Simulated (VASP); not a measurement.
Input of a VASP 6.6.1 run:

File INCAR:

```
PREC = Accurate
ENCUT = 600
EDIFF = 1E-7
ISMEAR = 0
SIGMA = 0.01
LREAL = F
LASPH = T
NELM = 120
ALGO = Normal
ISIF = 3
LWAVE = F
LCHARG = F
GGA = CA
IBRION = 2
NSW = 80
EDIFFG = -0.001
GGA_COMPAT = F
NELMIN = 4
```

KPOINTS

```
regular mesh
0
Gamma
  6 6 6
```

POSCAR

```
SiO2
1.0
   -2.5148829811      2.5148829811      3.6880260206
    2.5148829811     -2.5148829811      3.6880260206
    2.5148829811      2.5148829811     -3.6880260206
Si O
2 4
Direct
    0.0000000000      0.0000000000      0.0000000000
    0.7500000000      0.2500000000      0.5000000000
    0.9666511996      0.6250000000      0.8416511996
    0.3750000000      0.2166511996      0.3416511996
    0.7833488004      0.1250000000      0.1583488004
    0.8750000000      0.0333488004      0.6583488004
```

Potentials or basis: VASP PAW LDA potentials, release 64 (Si, O).

The run is started by

```console
$ cat potpaw_LDA.64/Si/POTCAR potpaw_LDA.64/O/POTCAR > POTCAR
$ mpirun -np 1 vasp_std > vasp.out
```

**Question.** What does it give for the space group after relaxing (to 0.1 Å)?

**Answer.** I-42d (No. 122).

**Question.** What does it give for the relaxed volume?

**Answer.** 14.73 Å³/atom.

Final structure:
```cif
data_structure
_symmetry_space_group_name_H-M 'P 1'
_symmetry_Int_Tables_number 1
_cell_length_a 5.0408
_cell_length_b 5.0408
_cell_length_c 5.0408
_cell_angle_alpha 121.542
_cell_angle_beta 121.542
_cell_angle_gamma 87.348
_cell_volume 88.35
loop_
_atom_site_label
_atom_site_type_symbol
_atom_site_fract_x
_atom_site_fract_y
_atom_site_fract_z
_atom_site_occupancy
Si1 Si 0.00000 0.00000 0.00000 1
Si2 Si 0.75000 0.25000 0.50000 1
O1 O 0.97503 0.62500 0.85003 1
O2 O 0.37500 0.22503 0.35003 1
O3 O 0.77497 0.12500 0.14997 1
O4 O 0.87500 0.02497 0.64997 1
```

LDA usually gives volumes a few per cent too small. Zero-point motion and thermal expansion aren't in these numbers.

Time and hardware: the LDA cell relaxation behind this (6 atoms in its input) took 19 min of wall time on one MPI rank of virtual AMD Turin. The host was shared with other jobs.
